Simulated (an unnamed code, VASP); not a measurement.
**Two plane-wave programs on TaN**

Contents of INCAR:

```
SYSTEM = TaN
PREC     = Accurate       ! precision mode
ENCUT    = 520            ! plane-wave cutoff, eV
EDIFF    = 1E-6           ! SCF threshold, eV
ISMEAR   = 0              ! smearing method
SIGMA    = 0.1            ! smearing width, eV
LREAL    = .False.        ! projectors in reciprocal space
LASPH    = .True.         ! aspherical terms in the spheres
NELM     = 100            ! most SCF steps
ALGO     = Normal         ! electronic algorithm
ISIF     = 2              ! what is computed and relaxed
LWAVE    = .False.        ! write WAVECAR
LCHARG   = .False.        ! write CHGCAR
GGA      = PS             ! functional
NBANDS   = 24             ! bands
```

The input KPOINTS:

```
Automatic mesh
0
Gamma
  14 14 8
  0 0 0
```

File POSCAR:

```
TaN
1.0
    2.9578300575      0.0305000109     -0.0141825051
   -1.4525012446      2.5767874715     -0.0141982576
   -0.0229710000     -0.0398164000      4.8530560000
Ta N
2 2
Direct
    0.3473418840      0.6612871225      0.0076397759
    0.6612871225      0.3473418840      0.5076397759
    0.3219807618      0.6693902317      0.3773602241
    0.6693902317      0.3219807618      0.8773602241
```

Input for the unnamed code:

```yaml
crystal:
  lattice:
    - [2.9578300575, 0.0305000109, -0.0141825051]
    - [-1.4525012446, 2.5767874715, -0.0141982576]
    - [-0.022971, -0.0398164, 4.853056]
  atoms:
    - { symbol: Ta, position: [0.347341884, 0.6612871225, 0.0076397759] }
    - { symbol: Ta, position: [0.6612871225, 0.347341884, 0.5076397759] }
    - { symbol: "N", position: [0.3219807618, 0.6693902317, 0.3773602241] }
    - { symbol: "N", position: [0.6693902317, 0.3219807618, 0.8773602241] }
basis:
  ecutwfc: 420
kpoints:
  mp_grid: { grid: [14, 14, 8] }
hamiltonian:
  xc: pbesol
scf:
  occupations: { method: gaussian, width: 0.1 }
output:
  forces: true
  stress: true
  eigenvalues: true
```

Alike in both runs: task single point; functional PBEsol; k mesh 14 × 14 × 8; occupations gaussian, width 0.1 eV; no spin polarisation.

|  | VASP | unnamed code |
| --- | --- | --- |
| version | VASP 6.6.1 | unnamed code |
| potentials or method | VASP PAW PBE potentials, release 64 (Ta_pv, N) | scalar-relativistic, plane waves, PAW |
| plane-wave cutoff (eV) | 520 | 420 |
| valence electrons in the cell | 32 | 36 |

|  | VASP | unnamed code | unnamed code less VASP |
| --- | --- | --- | --- |
| gap on the k mesh at the Fermi level (eV) | none | none | - |
| pressure (GPa) | 184.1 | 179.6 | -4.58 |
| traceless stress, the component that is largest in VASP (GPa) | 15.60 | 15.07 | -0.529 |
| rms of the force components (eV/Å) | 1.218 | 1.198 | -0.0198 |

VASP's potentials were made for PBE, not for PBEsol. Atom by atom the forces differ by 0.031 eV/Å (rms over components). A gap of «none» marks a metal or a gap that the smearing closes. Both programs put the cell under a high pressure, so it lies far from rest at this level. VASP's potentials hold 32 valence electrons a cell and the unnamed code's 36, so a difference there can come from the potentials and not from the codes. The unnamed code's warnings: near symmetry operations not taken.

Spin-orbit coupling is off throughout. Noted on VASP's run: the cell as given lies far from equilibrium.
